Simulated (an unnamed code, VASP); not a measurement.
## Si3N4 in VASP and in the unnamed code

```
CELL_PARAMETERS angstrom
7.61905 0.00000 0.00000
-3.80953 6.59829 0.00000
0.00000 0.00000 2.91136
ATOMIC_POSITIONS crystal
Si 0.17412 0.76792 0.25000
Si 0.40620 0.17412 0.75000
Si 0.23208 0.40620 0.25000
Si 0.82588 0.23208 0.75000
Si 0.59380 0.82588 0.25000
Si 0.76792 0.59380 0.75000
N 0.33333 0.66667 0.25000
N 0.66667 0.33333 0.75000
N 0.32996 0.02994 0.25000
N 0.30001 0.32996 0.75000
N 0.97006 0.30001 0.25000
N 0.67004 0.97006 0.75000
N 0.69999 0.67004 0.25000
N 0.02994 0.69999 0.75000
```

Alike in both runs: task relaxation of cell and atoms; functional PBE; dispersion D3(BJ); k mesh 6 × 6 × 8; occupations gaussian, width 0.02 eV; no spin polarisation.

|  | VASP | unnamed code |
| --- | --- | --- |
| version | VASP 6.6.1 | unnamed code |
| potentials or method | VASP PAW PBE potentials, release 64 (Si, N) | scalar-relativistic, plane waves, PAW |
| plane-wave cutoff (eV) | 600 | 420 |
| valence electrons in the cell | 64 | 64 |

The unnamed code gave:

* gap on the k mesh at the Fermi level, each at its own relaxed structure (eV): 4.33
* relaxed volume (Å³/atom): 10.45
* relaxed length of the cell vector where the two differ most in proportion (Å): 2.911

Question: Estimate VASP's values.

Answer: gap on the k mesh at the Fermi level, each at its own relaxed structure (eV): 4.32; relaxed volume (Å³/atom): 10.44; relaxed length of the cell vector where the two differ most in proportion (Å): 2.910.

How long it took:

|  | VASP | unnamed code |
| --- | --- | --- |
| wall time | not given | 39 s |
| run on | 1 core | 4 threads |
| processor | Intel Xeon 8259CL | Intel Xeon at 2.5 GHz (Skylake/Cascade Lake) |
| launch command | `mpirun -np 1 vasp_std > vasp.out` | `dft run input.yaml --threads 4 --pin off --max-ram 10240MiB --backend cpu --events-out ev --progress --plain --runs-dir out` |

Each time is that of a single run on a shared host, so it is rough. The unnamed code's time covers its whole relaxation, of 4 steps. The unnamed code was a development build.
